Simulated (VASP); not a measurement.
Runs of VASP 6.6.1 on HfMg3. The structure is that of space group Pm-3m (No. 221), or close to it. The cells are those of the table. 

```csv
task,level,U,cell,k mesh for the DOS,occupations for the DOS,gap on the mesh (eV),pressure (GPa),largest force (eV/Å)
single point,PBE,-,"a = 4.435 Å, angles 90.0, 90.0, 90.6°, 4 atoms",-,-,none,-0.1,-
single point,revPBE+U,Hf d U = 1.0 eV,"a = 4.435 Å, 4 atoms",-,-,none,1.7,-
single point,PBE+U,Hf d U = 2.0 eV,"a = 4.435 Å, 4 atoms",-,-,none,0.9,-
single point,PBE,-,"a = 4.411, b = 4.412, c = 4.471 Å, angles 90.1, 91.4, 88.9°, 4 atoms",-,-,none,0.2,(a)
single point,r2SCAN,-,"a = 4.435 Å, 4 atoms",-,-,none,-1.0,-
single point,PBE,-,"a = 4.480, b = 4.435, c = 4.435 Å, 4 atoms",-,-,none,-0.7,-
single point,PBE,-,"a = 4.371, b = 4.337, c = 4.510 Å, angles 88.5, 90.1, 89.8°, 4 atoms",-,-,none,1.3,(b)
single point,PBE,-,"a = 4.435 Å, 4 atoms",-,-,none,-0.1,0.30
```

Alike in all rows: potentials or basis VASP PAW PBE potentials, release 64 (Hf_pv, Mg); no spin polarisation; k mesh 8 × 8 × 8; cutoff (eV) 520; smearing gaussian 0.05 eV.

Question: Estimate the missing entries.

Answer: (a) 0.44; (b) 0.42.

Caveats: spin-orbit coupling is left out, which moves the levels of the heavy elements; the PAW data sets were made with another functional, which shifts forces and pressure a little (some runs); U without spin polarisation on a metal has little footing (some runs); the U is typed as a test and isn't derived for this compound (some runs).

A k mesh can miss the band edges, and the runs leave out spin-orbit coupling on Hf.

A gap of «none» marks levels without a gap at the run's occupations.

Wall-clock times with 4 atoms in the input: revPBE+U single point, 36 s; PBE+U single point, 36 s; PBE single point (5 runs), 55 s to 4.9 min each; r2SCAN single point, 2.1 min. They ran on one MPI rank of Intel Xeon Platinum 8124M (Skylake/Cascade Lake). Launch command: `mpirun -np 1 vasp_std > vasp.out`. This isn't a like-for-like benchmark. The hosts were shared with other jobs.
